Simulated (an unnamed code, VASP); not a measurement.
**One calculation of Te, two programs**

```
Te
1.0
     0.00000    3.36517    3.36517
     3.36517    0.00000    3.36517
     3.36517    3.36517    0.00000
Te
2
Direct
  0.50000 0.50000 0.50000
  0.75000 0.75000 0.75000
```

Alike in both runs: task relaxation of cell and atoms; functional PBEsol; k mesh 4 × 4 × 4; occupations gaussian, width 0.1 eV; no spin polarisation.

|  | VASP | unnamed code |
| --- | --- | --- |
| version | VASP 6.6.1 | unnamed code |
| potentials or method | VASP PAW PBE potentials, release 64 (Te), cutoff 600 eV | scalar-relativistic, plane waves, PAW |
| valence electrons in the cell | 12 | 32 |

The unnamed code gave:

- gap on the k mesh at the Fermi level, each at its own relaxed structure (eV): none
- relaxed volume (Å³/atom): 43.96
- relaxed length of the cell vector where the two differ most in proportion (Å): 4.991

Task: What did VASP give for the same quantities?

Result: gap on the k mesh at the Fermi level, each at its own relaxed structure (eV): none; relaxed volume (Å³/atom): 44.32; relaxed length of the cell vector where the two differ most in proportion (Å): 5.005.

VASP's potentials were made for PBE, not for PBEsol. A gap of «none» marks a metal or a gap that the smearing closes. VASP's potentials hold 12 valence electrons a cell and the unnamed code's 32, so a difference there can come from the potentials and not from the codes.

The k mesh is coarse, so the values compare programs but aren't converged. Spin-orbit coupling is off throughout. Noted on VASP's run: the volume moved by over 15 %.
